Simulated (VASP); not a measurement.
Input of a VASP 6.6.1 run:

The input INCAR:

```
PREC     = Accurate       # precision mode
ENCUT    = 520            # plane-wave cutoff, eV
EDIFF    = 1E-6           # SCF threshold, eV
ISMEAR   = -1             # smearing method
SIGMA    = 0.01           # smearing width, eV
LREAL    = False          # projectors in reciprocal space
LASPH    = True           # aspherical terms in the spheres
NELM     = 120            # most SCF steps
ALGO     = Normal         # electronic algorithm
ISIF     = 2              # what is computed and relaxed
LWAVE    = False          # write WAVECAR
LCHARG   = True           # write CHGCAR
GGA      = PE             # functional
LELF     = True           # ELF
LVHAR    = True         
NBANDS   = 120            # bands
NELECT   = 202.0        
GGA_COMPAT= False
```

The input KPOINTS:

```
Automatic mesh
0
Gamma
  1 1 1
  0.25 0.25 0.25
```

Contents of POSCAR:

```
Ti8AgO16
1.0
    4.6435389800      4.6435389800      0.0000000000
   -4.6435389800      4.6435389800      0.0000000000
    0.0000000000      0.0000000000      5.9273749100
Ti O Ag
8 16 1
Direct
    0.0179989293      0.4969199273      0.0045142394
    0.4813955160     -0.0075352560      0.0075823921
   -0.0223035728      0.0261968556      0.2353101088
    0.5206815860      0.4650899089      0.2226503684
   -0.0334636730      0.4749821088      0.5174801363
    0.5316717012      0.0202113196      0.5227628880
    0.0013018133     -0.0193737480      0.7488344509
    0.4970494024      0.5167674317      0.7379524609
    0.2028346702      0.4546403002      0.2378047783
    0.6878843250      0.0162191709      0.2456997291
   -0.0083055949      0.1936661560     -0.0108738898
    0.5014548634      0.6917986801      0.0096933900
    0.0015431082      0.8054149115      0.0077964653
    0.5077885011      0.3036541102     -0.0181866752
    0.2971976373      0.0446979574      0.2374942411
    0.8122932366      0.4898007620      0.2447014381
    0.1929628783      0.5024020161      0.7432747750
    0.6961095272      0.0114961696      0.7680118002
   -0.0103978873      0.1887928141      0.5071746507
    0.5533243134      0.7107811264      0.5211952069
   -0.0433766502      0.8024035834      0.5088244313
    0.5130096025      0.3150517134      0.5034347914
    0.3074926700      0.0019886352      0.7436341352
    0.8052557729      0.4898020925      0.7639685538
    0.2575433489      0.7457059416      0.3808082816
```

Potentials or basis: VASP PAW PBE potentials, release 64 (Ti_sv, O, Ag).

Command:

```sh
$ cat potpaw_PBE.64/Ti_sv/POTCAR potpaw_PBE.64/O/POTCAR potpaw_PBE.64/Ag/POTCAR > POTCAR
$ mpirun -np 1 vasp_std > vasp.out
```

Question: Predict the largest force.

Answer: 0.244 eV/Å.

Forces on the atoms (eV/Å):
```
Ti  -0.037  0.044  0.033
Ti  -0.062  0.063  0.009
Ti   0.101  0.023  0.056
Ti  -0.009  0.049  0.127
Ti   0.003  0.240 -0.040
Ti  -0.151  0.133 -0.030
Ti   0.004  0.012 -0.057
Ti   0.043 -0.024  0.177
O    0.087 -0.061 -0.014
O   -0.012 -0.055 -0.008
O   -0.026  0.043 -0.089
O   -0.049  0.007 -0.115
O   -0.015 -0.016  0.062
O    0.079 -0.069 -0.133
O    0.012 -0.043  0.113
O   -0.018 -0.087 -0.025
O    0.061 -0.001 -0.091
O    0.053  0.059  0.033
O    0.008 -0.064 -0.027
O    0.025 -0.055 -0.084
O    0.064 -0.073 -0.026
O    0.034 -0.047  0.032
O    0.028 -0.040  0.024
O   -0.078 -0.044  0.077
Ag  -0.147  0.004 -0.004
```

Caveat: the cell carries a net charge on a neutralising background, which shifts energy and pressure.

Time and hardware: the PBE single point behind this (25 atoms in its input) took 4.6 min on one MPI rank of AMD EPYC (Zen 3). The host was shared with other jobs.
